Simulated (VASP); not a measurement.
Set up this calculation in VASP 6.6.1, as the native input.

```yaml
Task: relaxation of cell and atoms
Functional: PBE
Potentials_or_basis: VASP PAW PBE potentials, release 64 (Al, N)
Cutoff: 600 eV
k_mesh: 4 × 4 × 4
Occupations: gaussian, width 0.2 eV
Spin: no spin polarisation
Dipole_correction: no
Further_INCAR_settings: ALGO = Normal; EDIFF = 1e-07; IBRION = 2; EDIFFG = -0.08; NSW = 36; ISIF = 3
```

The structure of Al7N lies in POSCAR:

```
Al7N
1.0
    0.0000000000      3.8681590900      3.8681590900
    3.8681590900      0.0000000000      3.8681590900
    3.8681590900      3.8681590900      0.0000000000
Al N
7 1
Direct
    0.8075381200      0.1924618800      0.1924618800
    0.1924618800      0.8075381200      0.8075381200
    0.1924618800      0.8075381200      0.1924618800
    0.8075381200      0.1924618800      0.8075381200
    0.1924618800      0.1924618800      0.8075381200
    0.8075381200      0.8075381200      0.1924618800
    0.5000000000      0.5000000000      0.5000000000
    0.0000000000      0.0000000000      0.0000000000
```

The cell was generated, and may not be a known phase.

The input as run:

INCAR

```
SYSTEM = Al7N
PREC = Accurate
ENCUT = 600
EDIFF = 1E-7
ISMEAR = 0
SIGMA = 0.2
LREAL = .False.
LASPH = .True.
NELM = 120
ALGO = Normal
ISIF = 3
LWAVE = .False.
LCHARG = .False.
GGA = PE
IBRION = 2
NSW = 36
EDIFFG = -0.08
GGA_COMPAT = .False.
NELMIN = 4
```

KPOINTS

```
regular mesh
0
Gamma
  4 4 4
  0 0 0
```

Potentials or basis: VASP PAW PBE potentials, release 64 (Al, N).

Launch:

```console
$ cat potpaw_PBE.64/Al/POTCAR potpaw_PBE.64/N/POTCAR > POTCAR
$ mpirun -np 1 vasp_std > vasp.out
```

It gave:

```json
{"Relaxed volume": "23.97 Å³/atom", "Relaxed cell": "a = 6.472 Å, b = 6.472 Å, c = 6.472 Å, α = 60.00°, β = 60.00°, γ = 60.00°", "Space group after relaxing (to 0.1 Å)": "Fm-3m (No. 225)", "Energy gained by relaxing": "3412.9 meV/atom", "Ionic steps": "14", "Pressure after relaxing": "0.5 GPa", "Largest force after relaxing": "0.071 eV/Å", "Band gap on the k mesh": "zero (bands 13 and 14 overlap by 2.10 eV)"}
```

Caveat: the volume moved by over 15 % at a fixed basis, so the end points are rough; the relaxation stopped at a loose force limit of 0.08 eV/Å, so its end isn't a converged minimum.

It took 8.5 min on 1 thread of Intel Xeon 8481C, with other jobs on the host, peak memory 0.33 GiB.
